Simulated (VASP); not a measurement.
# Ba2BiSb2 (P1) in VASP: a series of runs

Ba2BiSb2 is run at these levels: r2SCAN; tasks: single point.

Everything below comes from runs of VASP 6.6.1. Logs are shortened: lines on timing, memory, paths and dates and some standing lists are left out, and cuts for length are marked.

## 1. The cell of the first run

The typed cell holds 5 atoms: a = 6.860 Å, b = 4.829 Å, c = 6.753 Å, α = 67.05°, β = 110.62°, γ = 111.84°.

## 2. Single point, r2SCAN

POSCAR reads:

```
Ba2BiSb2
1.0
   -2.4828653100      3.9212495400      5.0519686700
    4.8281717200      0.0258436100     -0.0867999900
    2.5242339600      3.8267480900     -4.9585156700
Bi Ba Sb
1 2 2
Direct
    0.9946930000      0.0191220000      0.0055640000
    0.7021850000      0.2351400000      0.2757470000
    0.2850350000      0.8097440000      0.7152470000
    0.6722100000      0.4849880000      0.7238670000
    0.2922850000      0.5056890000      0.2849180000
```

INCAR.step1 reads:

```
SYSTEM = Ba2BiSb2
PREC = Accurate
ENCUT = 520
ISMEAR = -1
SIGMA = 0.1
LREAL = .False.
LASPH = .True.
NELM = 100
NBANDS = 30
GGA = PE
ALGO = Normal
EDIFF = 1E-4
LWAVE = .True.
LCHARG = .False.
```

INCAR.step2 reads:

```
SYSTEM = Ba2BiSb2
PREC = Accurate
ENCUT = 520
EDIFF = 1E-7
ISMEAR = -1
SIGMA = 0.1
LREAL = .False.
LASPH = .True.
NELM = 100
ALGO = Normal
ISIF = 2
LWAVE = .False.
LCHARG = .True.
METAGGA = R2SCAN
LMIXTAU = .True.
LELF = .True.
LVHAR = .True.
NBANDS = 30
ISTART = 1
```

KPOINTS reads:

```
Automatic mesh
0
Gamma
  3 4 3
  0.5 0.5 0
```

Potentials or basis: VASP PAW PBE potentials, release 64 (Bi_d, Ba_sv, Sb).

Launch:

```sh
$ cat potpaw_PBE.64/Bi_d/POTCAR potpaw_PBE.64/Ba_sv/POTCAR potpaw_PBE.64/Sb/POTCAR > POTCAR
$ cp INCAR.step1 INCAR
$ mpirun -np 1 vasp_std > vasp.out
$ cp INCAR.step2 INCAR
$ mpirun -np 1 vasp_std > vasp.out
```

OUTCAR:

```text
SYSTEM = Ba2BiSb2
   PREC = Accurate
   ENCUT = 520
   EDIFF = 1E-7
   ISMEAR = -1
   LREAL = .False.
   LASPH = .True.
   NELM = 100
   ISIF = 2
   METAGGA = R2SCAN
   ISTART = 1

 ion  position               nearest neighbor table
   1  0.995  0.019  0.006-   5 3.23   4 3.31   5 3.36   4 3.43   2 3.64   3 3.69   2 3.75   3 3.82

   2  0.702  0.235  0.276-   4 3.39   5 3.54   5 3.59   1 3.64   4 3.70   5 3.75   1 3.75   4 3.76
                             3 4.25   3 4.51   3 4.56   3 4.69   3 4.72
   3  0.285  0.810  0.715-   4 3.36   5 3.48   4 3.53   5 3.53   1 3.69   5 3.75   1 3.82   4 3.92
                             2 4.25   2 4.51   2 4.56   2 4.69   2 4.72
   4  0.672  0.485  0.724-   5 3.18   1 3.31   3 3.36   2 3.39   1 3.43   3 3.53   2 3.70   2 3.76
                             3 3.92
   5  0.292  0.506  0.285-   4 3.18   1 3.23   1 3.36   3 3.48   3 3.53   2 3.54   2 3.59   2 3.75
                             3 3.75

  LATTYP: Found a triclinic cell.
 ALAT       =     6.7626109242
 B/A-ratio  =     1.1458106524
 C/A-ratio  =     0.7140764274
 COS(alpha) =     0.0104723458
 COS(beta)  =     0.3366703360
 COS(gamma) =     0.5943197840

  Lattice vectors:

 A1 = (  -2.3453064100,  -3.9470931500,  -4.9651686800)
 A2 = (  -0.0413686500,  -7.7479976300,  -0.0934530000)
 A3 = (  -4.8281717200,  -0.0258436100,   0.0867999900)

Analysis of symmetry for initial positions (statically):
=====================================================================
 Subroutine PRICEL returns:
 Original cell was already a primitive cell.

 Routine SETGRP: Setting up the symmetry group for a
 triclinic supercell.

 Subroutine GETGRP returns: Found  1 space group operations
 (whereof  1 operations were pure point group operations)
 out of a pool of  2 trial point group operations.

The static configuration has the point symmetry C_1 .

Analysis of symmetry for dynamics (positions and initial velocities):
=====================================================================
 Subroutine PRICEL returns:
 Original cell was already a primitive cell.

 Routine SETGRP: Setting up the symmetry group for a
 triclinic supercell.

 Subroutine GETGRP returns: Found  1 space group operations
 (whereof  1 operations were pure point group operations)
 out of a pool of  2 trial point group operations.

The dynamic configuration has the point symmetry C_1 .

 Subroutine INISYM returns: Found  1 space group operations
 (whereof  1 operations are pure point group operations),
 and found     1 'primitive' translations

----------------------------------------------------------------------------------------

                                     Primitive cell

  volume of cell :     185.5228

  direct lattice vectors                    reciprocal lattice vectors
    -2.482865310  3.921249540  5.051968670     0.001099680  0.127862764  0.099238254
     4.828171720  0.025843610 -0.086799990     0.209010337 -0.002377197  0.104566384
     2.524233960  3.826748090 -4.958515670    -0.002538370  0.130314204 -0.102395121

  length of vectors
     6.860262790  4.829021049  6.752972359     0.161858972  0.233720133  0.165749798

  position of ions in fractional coordinates (direct lattice)
     0.994693000  0.019122000  0.005564000
     0.702185000  0.235140000  0.275747000
     0.285035000  0.809744000  0.715247000
     0.672210000  0.484988000  0.723867000
     0.292285000  0.505689000  0.284918000

  ion indices of the primitive-cell ions
   primitive index   ion index
                 1           1
                 2           2
                 3           3
                 4           4
                 5           5

----------------------------------------------------------------------------------------

 KPOINTS: Automatic mesh

Automatic generation of k-mesh.
 Grid dimensions read from file:
 generate k-points for:    3    4    3

 Generating k-lattice:

  Cartesian coordinates                     Fractional coordinates (reciprocal lattice)
     0.000366560  0.042620921  0.033079418     0.333333333  0.000000000  0.000000000
     0.052252584 -0.000594299  0.026141596    -0.000000000  0.250000000 -0.000000000
    -0.000846123  0.043438068 -0.034131707     0.000000000  0.000000000  0.333333333

  Length of vectors
     0.053952991  0.058430033  0.055249933

  Shift w.r.t. Gamma in fractional coordinates (k-lattice)
     0.500000000  0.500000000  0.000000000

 Subroutine IBZKPT returns following result:
 ===========================================

 Found     18 irreducible k-points:

 Following reciprocal coordinates:
            Coordinates               Weight
  0.166667  0.125000  0.000000      2.000000
  0.500000  0.125000  0.000000      2.000000
 -0.166667  0.125000 -0.000000      2.000000
  0.166667  0.375000  0.000000      2.000000
  0.500000  0.375000 -0.000000      2.000000
 -0.166667  0.375000 -0.000000      2.000000
[... 10 lines left out ...]
  0.500000 -0.125000  0.333333      2.000000
 -0.166667 -0.125000  0.333333      2.000000
   k-points           NKPTS =     18   k-points in BZ     NKDIM =     18   number of bands    NBANDS=     30
   number of dos      NEDOS =    301   number of ions     NIONS =      5
   total plane-waves  NPLWV =  97200
   dimension x,y,z NGX =    54 NGY =   36 NGZ =   50
   dimension x,y,z NGXF=   108 NGYF=   72 NGZF=  100
   ions per type =               1   2   2
   NGX,Y,Z   is equivalent  to a cutoff of  13.09, 12.39, 12.31 a.u.
   NGXF,Y,Z  is equivalent  to a cutoff of  26.17, 24.79, 24.62 a.u.
 SYSTEM =  Ba2BiSb2
   PREC   = accura    normal or accurate (medium, high low for compatibility)
   ISTART =      1    job   : 0-new  1-cont  2-samecut
   ICHARG =      0    charge: 1-file 2-atom 10-const
   ISPIN  =      1    spin polarized calculation?
   LNONCOLLINEAR =      F non collinear calculations
   LSORBIT =      F    spin-orbit coupling
   LASPH  =      T    aspherical Exc in radial PAW
   ENCUT  =  520.0 eV  38.22 Ry    6.18 a.u.  12.76  8.98 12.56*2*pi/ulx,y,z
   NELM   =    100;   NELMIN=  2; NELMDL=  0     # of ELM steps
   EDIFF  = 0.1E-06   stopping-criterion for ELM
   LREAL  =      F    real-space projection
   EDIFFG = 0.1E-05   stopping-criterion for IOM
   NSW    =      0    number of steps for IOM
   IBRION =     -1    ionic relax: 0-MD 1-quasi-New 2-CG
   NFREE  =      0    steps in history (QN), initial steepest desc. (CG)
   ISIF   =      2    stress and relaxation
   ISYM   =      2    0-nonsym 1-usesym 2-fastsym
   POTIM  = 0.5000    time-step for ionic-motion
   TEBEG  =    0.0;   TEEND  =   0.0 temperature during run
   PSTRESS=    0.0 pullay stress
   NELECT =      45.0000    total number of electrons
   NUPDOWN=      -1.0000    fix difference up-down
   EMIN   =  10.00;   EMAX   =-10.00  energy-range for DOS
   EFERMI =   0.00;   METHOD = LEGACY
   ISMEAR =    -1;   SIGMA  =   0.10  broadening in eV -4-tet -1-fermi 0-gaus
   EFERMI_NEDOS =   21; number of points for ismear=-14 and -15
   IALGO  =     38    algorithm
   IMIX   =      4    mixing-type and parameters
     AMIX     =   0.40;   BMIX     =  1.00
     AMIX_MAG =   1.60;   BMIX_MAG =  1.00
  volume/ion in A,a.u.               =      37.10       250.39
  Fermi-wavevector in a.u.,A,eV,Ry     =   1.020971  1.929355 14.182453  1.042381
  Thomas-Fermi vector in A             =   2.154569
   LORBIT       =      0    0 simple, 1 ext, 2 COOP (PROOUT), +10 PAW based schemes
   METAGGA = R2SCAN    functional components
   LHFCALC =     F    Hartree Fock is set to
   AEXX    =    0.0000 exact exchange contribution
   IVDW    =     0    specifies the selected vdW correction
   LEPSILON=     F    determine dielectric tensor
   LRPA    =     F    only Hartree local field effects (RPA)
 non-spin polarized calculation
  energy-cutoff  :      520.00
  volume of cell :      185.52
 maximum number of plane-waves:      5007
 NGX is ok and might be reduce to    54

 number of electron      45.0000000 magnetization

 Free energy of the ion-electron system (eV)
  ---------------------------------------------------
  ext. energy  EPLUGINS =         0.00000000
  ---------------------------------------------------
  free energy    TOTEN  =      -167.42097976 eV

  energy without entropy =     -167.32227918  energy(sigma->0) =     -167.37162947

 E-fermi :   4.6314     XC(G=0):  -9.4905

 val. band max:        4.6117339985   @ k =  -0.1667   0.1250   0.3333
 cond. band min:       4.6421266534   @ k =  -0.1667   0.3750   0.3333
 fundamental gap:      0.0303926549
 Fermi energy:         4.6313606329

 k-point     1 :       0.1667    0.1250    0.0000
  band No.  band energies     occupation
      1     -24.4045      2.00000
      2     -24.3503      2.00000
      3     -18.6752      2.00000
      4     -18.6729      2.00000
      5     -18.5095      2.00000
      6     -18.5030      2.00000
[... 22 lines left out ...]
     29       8.3793      0.00000
     30       8.5238      0.00000

 k-point     2 :       0.5000    0.1250    0.0000
  band No.  band energies     occupation
      1     -24.4020      2.00000
      2     -24.3527      2.00000
      3     -18.6751      2.00000
      4     -18.6729      2.00000
      5     -18.5095      2.00000
      6     -18.5029      2.00000
[... 22 lines left out ...]
     29       8.0649      0.00000
     30       8.6895      0.00000

 k-point     3 :      -0.1667    0.1250   -0.0000
  band No.  band energies     occupation
      1     -24.4053      2.00000
      2     -24.3497      2.00000
      3     -18.6753      2.00000
      4     -18.6729      2.00000
      5     -18.5096      2.00000
      6     -18.5030      2.00000
[... 22 lines left out ...]
     29       8.7590      0.00000
     30       8.8400      0.00000

 k-point     4 :       0.1667    0.3750    0.0000
  band No.  band energies     occupation
      1     -24.3971      2.00000
      2     -24.3487      2.00000
      3     -18.6755      2.00000
      4     -18.6724      2.00000
      5     -18.5098      2.00000
      6     -18.5029      2.00000
[... 22 lines left out ...]
     29       8.3806      0.00000
     30       8.6805      0.00000

 k-point     5 :       0.5000    0.3750   -0.0000
  band No.  band energies     occupation
      1     -24.3969      2.00000
      2     -24.3490      2.00000
      3     -18.6755      2.00000
      4     -18.6725      2.00000
      5     -18.5099      2.00000
      6     -18.5028      2.00000
[... 22 lines left out ...]
     29       8.4201      0.00000
     30       9.2029      0.00000
[... 328 lines left out ...]
     29       8.1140      0.00000
     30       8.5953      0.00000

 k-point    16 :       0.1667   -0.1250    0.3333
  band No.  band energies     occupation
      1     -24.4005      2.00000
      2     -24.3540      2.00000
      3     -18.6752      2.00000
      4     -18.6729      2.00000
      5     -18.5096      2.00000
      6     -18.5028      2.00000
[... 22 lines left out ...]
     29       7.8712      0.00000
     30       8.3868      0.00000

 k-point    17 :       0.5000   -0.1250    0.3333
  band No.  band energies     occupation
      1     -24.3999      2.00000
      2     -24.3544      2.00000
      3     -18.6750      2.00000
      4     -18.6729      2.00000
      5     -18.5095      2.00000
      6     -18.5028      2.00000
[... 22 lines left out ...]
     29       7.6743      0.00000
     30       7.9649      0.00000

 k-point    18 :      -0.1667   -0.1250    0.3333
  band No.  band energies     occupation
      1     -24.4010      2.00000
      2     -24.3534      2.00000
      3     -18.6751      2.00000
      4     -18.6729      2.00000
      5     -18.5095      2.00000
      6     -18.5029      2.00000
[... 22 lines left out ...]
     29       7.7796      0.00000
     30       8.1130      0.00000

------------------------ aborting loop because EDIFF is reached ----------------------------------------

  FORCE on cell =-STRESS in cart. coord.  units (eV):
  Direction    XX          YY          ZZ          XY          YZ          ZX
  --------------------------------------------------------------------------------------
  -------------------------------------------------------------------------------------
  Total        0.7799559      0.5577970      2.5128080     -0.0225363     -0.5777613      1.2037443
  in kB        6.7357081      4.8171415     21.7006393     -0.1946240     -4.9895537     10.3955504
  external PRESSURE =      11.0844963 kB  Pullay stress =       0.0000000 kB

 VOLUME and BASIS-vectors are now :
 -----------------------------------------------------------------------------
  energy-cutoff  :      520.00
  volume of cell :      185.52
      direct lattice vectors                 reciprocal lattice vectors
    -2.482865310  3.921249540  5.051968670     0.001099680  0.127862764  0.099238254
     4.828171720  0.025843610 -0.086799990     0.209010337 -0.002377197  0.104566384
     2.524233960  3.826748090 -4.958515670    -0.002538370  0.130314204 -0.102395121

 POSITION                                       TOTAL-FORCE (eV/Angst)
 -----------------------------------------------------------------------------------
     -2.36332      3.92223      4.99591        -0.070734     -0.114105      0.051090
      0.08792      3.81473      2.15971        -0.082958      0.495755     -0.189085
      5.00733      3.87569     -2.17686        -0.318155     -0.437412     -0.575188
      2.49981      5.41849     -0.23542         0.238816     -0.012758      0.897275
      2.43505      2.24950      0.01995         0.233031      0.068520     -0.184091
 -----------------------------------------------------------------------------------
    total drift:                               -0.000194     -0.000274     -0.000515

  FREE ENERGIE OF THE ION-ELECTRON SYSTEM (eV)
  ---------------------------------------------------
  free  energy   TOTEN  =      -167.4209797638 eV

  energy  without entropy=     -167.3222791843  energy(sigma->0) =     -167.37162947
```

Wall time 8.5 min (1 thread of AMD EPYC 7R13 (Zen 3), shared host); peak memory 0.35 GiB.

Results:

```
Free energy            : -167.4210 eV
Pressure               : 1.1 GPa
Largest force          : 0.929 eV/Å
Band gap on the k mesh : zero (an odd number of electrons rules out a gap without spin polarisation)
```

Forces on the atoms (eV/Å):
```
Bi  -0.071 -0.114  0.051
Ba  -0.083  0.496 -0.189
Ba  -0.318 -0.437 -0.575
Sb   0.239 -0.013  0.897
Sb   0.233  0.069 -0.184
```

Caveat: the k points lie up to 0.37 Å⁻¹ apart, too coarse for converged energies and pressures of a metal; the PAW data sets were made with another functional, which shifts forces and pressure a little; spin-orbit coupling is left out, which moves the levels of the heavy elements.

[end of part 1 of 2]

The gap in the log of VASP goes by the Fermi energy; the results here count the filled bands.